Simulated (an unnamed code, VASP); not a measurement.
# CaGaF3 in VASP and in the unnamed code

```
Ca Ga F
1.0
    -0.00084   -0.00735    5.29427
     6.40406   -0.00619   -0.00129
     0.00589    5.23098    0.01106
Ca Ga F
2 2 6
Direct
  0.47728 0.00004 0.05131
  0.52276 0.50000 0.55124
  0.02508 0.49993 0.14099
  0.97497 0.00002 0.64044
  0.66978 0.78453 0.75668
  0.33006 0.71546 0.25683
  0.17945 0.50002 0.79475
  0.33005 0.28448 0.25688
  0.66987 0.21555 0.75667
  0.82069 0.99996 0.29421
```

Change from the starting cell: cell x1, atoms moved at random (sigma 0.15 Å) and cell strained at random (1.5 %), then relaxed without symmetry.

Alike in both runs: functional PBE; k mesh 4 × 2 × 2; occupations gaussian, width 0.1 eV; no spin polarisation.

The unnamed code relaxed the structure, and its values are those at the end. VASP's run is a single point on that final structure, the one shown.

|  | VASP | unnamed code |
| --- | --- | --- |
| version | VASP 6.6.1 | unnamed code |
| potentials or method | VASP PAW PBE potentials, release 64 (Ca_sv, Ga_d, F_h) | scalar-relativistic, plane waves, PAW |
| plane-wave cutoff (eV) | 1350 | 420 |
| valence electrons in the cell | 88 | 88 |

|  | VASP | unnamed code | unnamed code less VASP |
| --- | --- | --- | --- |
| gap on the k mesh at the Fermi level (eV) | 3.57 | 3.58 | +0.014 |
| least direct gap on the mesh (eV) | 3.82 | 3.83 | +0.013 |
| pressure (GPa) | 0.1 | 0.0 | -0.06 |
| rms of the force components (eV/Å) | 0.024 | 0.003 | -0.0210 |

With one functional, cell and mesh, what is left measures potentials, basis and numerics.

The k mesh is coarse, so the values compare programs but aren't converged.

Time and hardware:

- unnamed code: 259 s of wall time on 1 thread of an Intel Xeon at 2.7 GHz, started by `dft run input.yaml --threads 1 --pin off --max-ram 2560MiB --backend cpu --events-out ev --progress --plain --runs-dir out`.

Each time is that of a single run on a shared host, so it is rough. The unnamed code's time covers its whole relaxation, of 25 steps. The unnamed code was a development build.
